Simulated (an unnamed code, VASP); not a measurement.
# La in VASP and in the unnamed code

Contents of POSCAR:

```
La
1.0
    3.8370022804      0.0000000000      0.0000000000
   -1.9185011402      3.3229414492      0.0000000000
    0.0000000000      0.0000000000     12.2208233615
La
4
Direct
    0.0000000000      1.0000000000      0.0000000000
    0.0000000000      1.0000000000      0.5000000000
    0.3333333333      0.6666666667      0.7500000000
    0.6666666667      0.3333333333      0.2500000000
```

INCAR.step1

```
PREC = Accurate
ENCUT = 520
ISMEAR = -1
SIGMA = 0.1
LREAL = False
LASPH = True
NELM = 80
NBANDS = 30
GGA = PE
ALGO = Normal
EDIFF = 1E-4
LWAVE = True
LCHARG = False
```

Contents of INCAR.step2:

```
PREC = Accurate
ENCUT = 520
EDIFF = 1E-6
ISMEAR = -1
SIGMA = 0.1
LREAL = False
LASPH = True
NELM = 80
ALGO = Normal
ISIF = 2
LWAVE = False
LCHARG = False
METAGGA = R2SCAN
LMIXTAU = True
NBANDS = 30
ISTART = 1
```

The input KPOINTS:

```
regular mesh
0
Gamma
  13 13 4
```

Input for the unnamed code:

```yaml
crystal:
  lattice:
    - [3.8370022804, 0.0, 0.0]
    - [-1.9185011402, 3.3229414492, 0.0]
    - [0.0, 0.0, 12.2208233615]
  atoms:
    - { symbol: La, position: [0.0, 1.0, 0.0] }
    - { symbol: La, position: [0.0, 1.0, 0.5] }
    - { symbol: La, position: [0.3333333333, 0.6666666667, 0.75] }
    - { symbol: La, position: [0.6666666667, 0.3333333333, 0.25] }
hamiltonian:
  xc: r2scan
  pseudopotentials:
    kind: paw
    paw:
      La: "pseudopotentials/La.paw"
basis:
  ecutwfc: 500
  fft_grid_basis: typed
kpoints:
  mp_grid: { grid: [13, 13, 4], shift: [0, 0, 0] }
magnetization:
  spin_polarized: false
scf:
  occupations: { method: fermi_dirac, width: 0.1 }
output:
  stress: true
```

Alike in both runs: task single point; functional r2SCAN; k mesh 13 × 13 × 4; occupations fermi-dirac, width 0.1 eV; no spin polarisation.

|  | VASP | unnamed code |
| --- | --- | --- |
| version | VASP 6.6.1 | unnamed code |
| potentials or method | VASP PAW PBE potentials, release 64 (La) | plane waves (500 eV) with PAW, scalar-relativistic |
| plane-wave cutoff (eV) | 520 | 500 |
| valence electrons in the cell | 44 | 44 |

VASP gave:

* pressure (GPa): -0.8

What did the unnamed code give for the same quantities?

Pressure (GPa): -0.9.

VASP's potentials were made for PBE, not for r2SCAN.

Neither program's run includes spin-orbit coupling.
